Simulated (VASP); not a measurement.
Input of a VASP 6.6.1 run:

Contents of INCAR:

```
PREC = Accurate
ENCUT = 500
EDIFF = 1E-6
ISMEAR = 0
SIGMA = 0.1
LREAL = False
LASPH = True
NELM = 120
ALGO = Normal
ISIF = 2
LWAVE = False
LCHARG = False
GGA = PS
NBANDS = 16
GGA_COMPAT = False
```

Contents of KPOINTS:

```
regular mesh
0
Gamma
  6 6 6
```

Contents of POSCAR:

```
SiRu
1.0
    2.9009624284      0.0000000000      0.0000000000
    0.0000000000      2.9009624284      0.0000000000
    0.0000000000      0.0000000000      2.9009624284
Si Ru
1 1
Direct
    0.0000000000      0.0000000000      0.0000000000
    0.5000000000      0.5000000000      0.5000000000
```

Potentials or basis: VASP PAW PBE potentials, release 64 (Si, Ru_pv).

The run is started by

```bash
$ cat potpaw_PBE.64/Si/POTCAR potpaw_PBE.64/Ru_pv/POTCAR > POTCAR
$ mpirun -np 1 vasp_std > vasp.out
```

Q: What does it give for the band gap on the k mesh?

A: Zero (bands 9 and 10 overlap by 0.32 eV).

Q: Predict the pressure.

A: 3.5 GPa.

Caveat: the k points lie up to 0.36 Å⁻¹ apart; the PAW data sets were made with another functional, which shifts forces and pressure a little.

Cost: the PBEsol single point behind this (2 atoms in its input) took 10 s of wall time on one MPI rank of Intel Xeon 8259CL. The host was shared with other jobs, which can slow a run.
